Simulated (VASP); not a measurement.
# KI (Fm-3m) in VASP: settings compared

Aim: see how the results for KI move with the level of theory and the settings. Levels: HSE06, PBE-based screened hybrid with 75 % exact exchange. Tasks: single point.

All numbers are computed with VASP 6.6.1; they aren't measurements. Logs are shortened: lines on timing, memory, paths and dates and some standing lists are left out, and cuts for length are marked.

## 1. The cell of the first run

Symmetry: Fm-3m, No. 225, cubic system. Conventional cell: a = 7.089 Å, b = 7.089 Å, c = 7.089 Å, α = 90.00°, β = 90.00°, γ = 90.00°. K (site symmetry m-3m) has 6 I at 3.54 Å within 4.7 Å. I (site symmetry m-3m) has 6 K at 3.54 Å within 4.7 Å.

## 2. Single point, HSE06

Contents of POSCAR:

```
KI
1.0
    0.0000000000      3.5442850250      3.5442850250
    3.5442850250      0.0000000000      3.5442850250
    3.5442850250      3.5442850250      0.0000000000
K I
1 1
Direct
    0.0000000000      0.0000000000      0.0000000000
    0.5000000000      0.5000000000      0.5000000000
```

Contents of INCAR.step1:

```
SYSTEM = KI
ALGO = Normal
EDIFF = 1E-5
ENCUT = 520
GGA = PE
ISIF = 2
ISMEAR = 0
LASPH = .True.
LCHARG = .False.
LREAL = .False.
LWAVE = .True.
NBANDS = 15
NELM = 60
PREC = Accurate
SIGMA = 0.01
```

Contents of INCAR.step2:

```
SYSTEM = KI
ALGO = Normal
EDIFF = 1E-6
ENCUT = 520
GGA = PE
HFSCREEN = 0.2079
ISIF = 2
ISMEAR = 0
ISTART = 1
LASPH = .True.
LCHARG = .False.
LHFCALC = .True.
LREAL = .False.
LWAVE = .False.
NBANDS = 15
NELM = 60
PREC = Accurate
PRECFOCK = Normal
SIGMA = 0.01
```

Contents of KPOINTS:

```
k-points
0
Gamma
  4 4 4
  0 0 0
```

Potentials or basis: VASP PAW PBE potentials, release 64 (K_sv, I).

Run with:

```bash
$ cat potpaw_PBE.64/K_sv/POTCAR potpaw_PBE.64/I/POTCAR > POTCAR
$ cp INCAR.step1 INCAR
$ mpirun -np 1 vasp_std > vasp.out
$ cp INCAR.step2 INCAR
$ mpirun -np 1 vasp_std > vasp.out
```

OUTCAR:

```text
SYSTEM = KI
   EDIFF = 1E-6
   ENCUT = 520
   GGA = PE
   HFSCREEN = 0.2079
   ISIF = 2
   ISMEAR = 0
   ISTART = 1
   LASPH = .True.
   LHFCALC = .True.
   LREAL = .False.
   NELM = 60
   PREC = Accurate
   PRECFOCK = Normal

 ion  position               nearest neighbor table
   1  0.000  0.000  0.000-   2 3.54   2 3.54   2 3.54   2 3.54   2 3.54   2 3.54
   2  0.500  0.500  0.500-   1 3.54   1 3.54   1 3.54   1 3.54   1 3.54   1 3.54

  LATTYP: Found a face centered cubic cell.
 ALAT       =     7.0885700500

  Lattice vectors:

 A1 = (   0.0000000000,   3.5442850250,   3.5442850250)
 A2 = (   3.5442850250,   0.0000000000,   3.5442850250)
 A3 = (   3.5442850250,   3.5442850250,   0.0000000000)

Analysis of symmetry for initial positions (statically):
=====================================================================
 Subroutine PRICEL returns:
 Original cell was already a primitive cell.

 Routine SETGRP: Setting up the symmetry group for a
 face centered cubic supercell.

 Subroutine GETGRP returns: Found 48 space group operations
 (whereof 48 operations were pure point group operations)
 out of a pool of 48 trial point group operations.

The static configuration has the point symmetry O_h .

Analysis of symmetry for dynamics (positions and initial velocities):
=====================================================================
 Subroutine PRICEL returns:
 Original cell was already a primitive cell.

 Routine SETGRP: Setting up the symmetry group for a
 face centered cubic supercell.

 Subroutine GETGRP returns: Found 48 space group operations
 (whereof 48 operations were pure point group operations)
 out of a pool of 48 trial point group operations.

The dynamic configuration has the point symmetry O_h .

 Subroutine INISYM returns: Found 48 space group operations
 (whereof 48 operations are pure point group operations),
 and found     1 'primitive' translations

----------------------------------------------------------------------------------------

                                     Primitive cell

  volume of cell :      89.0463

  direct lattice vectors                    reciprocal lattice vectors
     0.000000000  3.544285025  3.544285025    -0.141072176  0.141072176  0.141072176
     3.544285025  0.000000000  3.544285025     0.141072176 -0.141072176  0.141072176
     3.544285025  3.544285025  0.000000000     0.141072176  0.141072176 -0.141072176

  length of vectors
     5.012375951  5.012375951  5.012375951     0.244344176  0.244344176  0.244344176

[... 84 lines left out ...]
  volume/ion in A,a.u.               =      44.52       300.46
  Fermi-wavevector in a.u.,A,eV,Ry     =   0.923796  1.745722 11.611205  0.853399
  Thomas-Fermi vector in A             =   2.049472
   LORBIT       =      0    0 simple, 1 ext, 2 COOP (PROOUT), +10 PAW based schemes
   GGA     = PE    functional components
   LHFCALC =     T    Hartree Fock is set to
   PRECFOCK=normal    Normal, Fast or Accurate (Low or Medium for compatibility)
   ENCUT4O =  -1.0   cutoff for four orbital integrals eV
   NKREDX  =     1    reduce k-point grid by
   NKREDY  =     1    reduce k-point grid by
   NKREDZ  =     1    reduce k-point grid by
   AEXX    =    0.2500 exact exchange contribution
   HFSCREEN=    0.2079 screening length (either q_TF or 0.3 A-1)
   HFSCREENC=   0.2079 screening length for correlation (either q_TF or 0.3 A-1)
   ENCUTFOCK=  -1.0 apply spherical cutoff to Coloumb kernel
   IVDW    =     0    specifies the selected vdW correction
   LEPSILON=     F    determine dielectric tensor
   LRPA    =     F    only Hartree local field effects (RPA)
 non-spin polarized calculation
 Gauss-broadening in eV      SIGMA  =   0.01
  energy-cutoff  :      520.00
  volume of cell :       89.05
 maximum number of plane-waves:      2421
 NGX is ok and might be reduce to    40

 number of electron      15.9999999 magnetization

 Free energy of the ion-electron system (eV)
  ---------------------------------------------------
  ext. energy  EPLUGINS =         0.00000000
  ---------------------------------------------------
  free energy    TOTEN  =        -6.40232476 eV

  energy without entropy =       -6.40232476  energy(sigma->0) =       -6.40232476

 E-fermi :  -1.0616     XC(G=0):  -6.0126

 val. band max:       -1.1942949383   @ k =   0.0000   0.0000   0.0000
 cond. band min:       3.7355579189   @ k =   0.0000   0.0000   0.0000
 fundamental gap:      4.9298528572
 Fermi energy:        -1.0615807059

 k-point     1 :       0.0000    0.0000    0.0000
  band No.  band energies     occupation
      1     -32.0394      2.00000
      2     -14.1713      2.00000
      3     -14.1713      2.00000
      4     -14.1713      2.00000
      5     -12.5701      2.00000
      6      -1.1943      2.00000
      7      -1.1943      2.00000
      8      -1.1943      2.00000
      9       3.7356      0.00000
     10       6.4517      0.00000
     11       6.4517      0.00000
     12       6.4517      0.00000
     13       7.2817      0.00000
     14       7.2817      0.00000
[... 113 lines left out ...]
      2     -14.2229      2.00000
      3     -14.2029      2.00000
      4     -14.2029      2.00000
      5     -12.3457      2.00000
      6      -1.9570      2.00000
      7      -1.9570      2.00000
      8      -1.8086      2.00000
      9       6.3396      0.00000
     10       6.3396      0.00000
     11       6.5392      0.00000
     12       8.2034      0.00000
     13       8.9279      0.00000
     14      10.0038      0.00000
     15      10.3735      0.00000

------------------------ aborting loop because EDIFF is reached ----------------------------------------

  FORCE on cell =-STRESS in cart. coord.  units (eV):
  Direction    XX          YY          ZZ          XY          YZ          ZX
  --------------------------------------------------------------------------------------
  -------------------------------------------------------------------------------------
  Total        0.1588848      0.1588848      0.1588848     -0.0000000     -0.0000000      0.0000000
  in kB        2.8587562      2.8587562      2.8587562     -0.0000000     -0.0000000      0.0000000
  external PRESSURE =       2.8587562 kB  Pullay stress =       0.0000000 kB

 VOLUME and BASIS-vectors are now :
 -----------------------------------------------------------------------------
  energy-cutoff  :      520.00
  volume of cell :       89.05
      direct lattice vectors                 reciprocal lattice vectors
     0.000000000  3.544285025  3.544285025    -0.141072176  0.141072176  0.141072176
     3.544285025  0.000000000  3.544285025     0.141072176 -0.141072176  0.141072176
     3.544285025  3.544285025  0.000000000     0.141072176  0.141072176 -0.141072176

 POSITION                                       TOTAL-FORCE (eV/Angst)
 -----------------------------------------------------------------------------------
      0.00000      0.00000      0.00000         0.000000     -0.000000      0.000000
      3.54429      3.54429      3.54429         0.000000      0.000000     -0.000000
 -----------------------------------------------------------------------------------
    total drift:                                0.000000      0.000000      0.000000

  FREE ENERGIE OF THE ION-ELECTRON SYSTEM (eV)
  ---------------------------------------------------
  free  energy   TOTEN  =        -6.4023247609 eV

  energy  without entropy=       -6.4023247609  energy(sigma->0) =       -6.40232476
```

Run time: 9.6 min. Hardware: 1 thread of Intel Xeon Platinum 8259CL at 2.50GHz (Skylake/Cascade Lake), shared host; peak memory 0.35 GiB.

What came out:

- Free energy: -6.4023 eV
- Pressure: 0.3 GPa
- Band gap on the k mesh: 4.93 eV

Levels at points of the mesh, in eV from the valence-band top:
```
           k point  band 5  band 6  band 7  band 8  band 9  band 10  band 11  band 12
(0.00, 0.00, 0.00)  -11.38    0.00    0.00    0.00    4.93     7.65     7.65     7.65
(0.50, 0.00, 0.00)  -11.07   -1.37   -0.34   -0.34    6.48     8.88     9.22     9.22
(0.50, 0.50, 0.00)  -11.21   -1.05   -0.39   -0.39    5.95     6.81     9.46     9.86
```

Caveat: the PAW data sets were made with another functional, which shifts forces and pressure a little; spin-orbit coupling is left out, which moves the levels of the heavy elements.

## 3. Single point, PBE-based screened hybrid with 75 % exact exchange

POSCAR is that of step 2.

Contents of INCAR.step1:

```
  ALGO = Normal
  EDIFF = 1E-5
  ENCUT = 520
  GGA = PE
  ISIF = 2
  ISMEAR = 0
  LASPH = True
  LCHARG = False
  LREAL = False
  LWAVE = True
  NBANDS = 15
  NELM = 100
  PREC = Accurate
  SIGMA = 0.01
```

Contents of INCAR.step2:

```
  AEXX = 0.75
  ALGO = Normal
  EDIFF = 1E-6
  ENCUT = 520
  GGA = PE
  HFSCREEN = 0.3
  ISIF = 2
  ISMEAR = 0
  ISTART = 1
  LASPH = True
  LCHARG = False
  LHFCALC = True
  LREAL = False
  LWAVE = False
  NBANDS = 15
  NELM = 100
  PREC = Accurate
  PRECFOCK = Normal
  SIGMA = 0.01
```

Contents of KPOINTS:

```
k-points
0
Gamma
  4 4 4
```

Potentials or basis: VASP PAW PBE potentials, release 64 (K_sv, I).

Run with:

```bash
$ cat potpaw_PBE.64/K_sv/POTCAR potpaw_PBE.64/I/POTCAR > POTCAR
$ cp INCAR.step1 INCAR
$ mpirun -np 1 vasp_std > vasp.out
$ cp INCAR.step2 INCAR
$ mpirun -np 1 vasp_std > vasp.out
```

Run time: 12 min. Hardware: 1 thread of Intel Xeon Platinum 8259CL at 2.50GHz (Skylake/Cascade Lake), shared host; peak memory 0.35 GiB.

The run converged. Its results:

```yaml
Free_energy: -7.8150 eV
Pressure: -0.1 GPa
Band_gap_on_the_k_mesh: 6.35 eV
```

Levels at points of the mesh, in eV from the valence-band top:
```tsv
k point	band 4	band 5	band 6	band 7	band 8	band 9	band 10	band 11	band 12	band 13
(0.00, 0.00, 0.00)	-14.70	-12.92	0.00	0.00	0.00	6.35	9.22	9.22	9.22	10.25
(0.50, 0.00, 0.00)	-14.70	-12.57	-1.40	-0.34	-0.34	7.83	10.51	10.73	10.73	12.12
(0.50, 0.50, 0.00)	-14.72	-12.72	-1.10	-0.41	-0.41	7.33	8.32	11.37	11.43	12.25
```

Caveat: the PAW data sets were made with another functional, which shifts forces and pressure a little; spin-orbit coupling is left out, which moves the levels of the heavy elements.
